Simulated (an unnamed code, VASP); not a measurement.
# Li: VASP beside the unnamed code

```
CELL_PARAMETERS angstrom
0.00000 2.20200 2.26806
2.20200 0.00000 2.26806
2.20200 2.20200 0.00000
ATOMIC_POSITIONS crystal
Li 0.00000 0.00000 0.00000
```

Change from the starting cell: strain +0.0300 x Voigt [0, 0, 1, 0, 0, 0], atoms carried along.

Alike in both runs: task single point; functional r2SCAN; k mesh 18 × 18 × 18; occupations gaussian, width 0.15 eV; no spin polarisation.

|  | VASP | unnamed code |
| --- | --- | --- |
| version | VASP 6.6.1 | unnamed code |
| potentials or method | VASP PAW PBE potentials, release 64 (Li_sv) | scalar-relativistic, plane waves, PAW |
| plane-wave cutoff (eV) | 830 | 500 |
| valence electrons in the cell | 3 | 3 |

|  | VASP | unnamed code | unnamed code less VASP |
| --- | --- | --- | --- |
| gap on the k mesh at the Fermi level (eV) | none | none | - |
| pressure (GPa) | -0.6 | -0.6 | +0.06 |
| traceless stress, the component that is largest in VASP (GPa) | -0.16 | -0.10 | +0.063 |

VASP's potentials were made for PBE, not for r2SCAN. A gap of «none» marks a metal or a gap that the smearing closes.

How long it took:

|  | VASP | unnamed code |
| --- | --- | --- |
| wall time | not given | 8.2 s |
| run on | 1 core | 1 thread |
| processor | virtual AMD Turin | Arm Neoverse V1 |
| launch command | `mpirun -np 1 vasp_std > vasp.out` | `dft run input.yaml --threads 1 --pin off --max-ram 2560MiB --backend cpu --events-out ev --progress --plain --runs-dir out` |

Each time is that of a single run on a host shared with other jobs, which can slow it. A time includes anything else that the run computed. The unnamed code was a development build. These times show the scale of the cost.
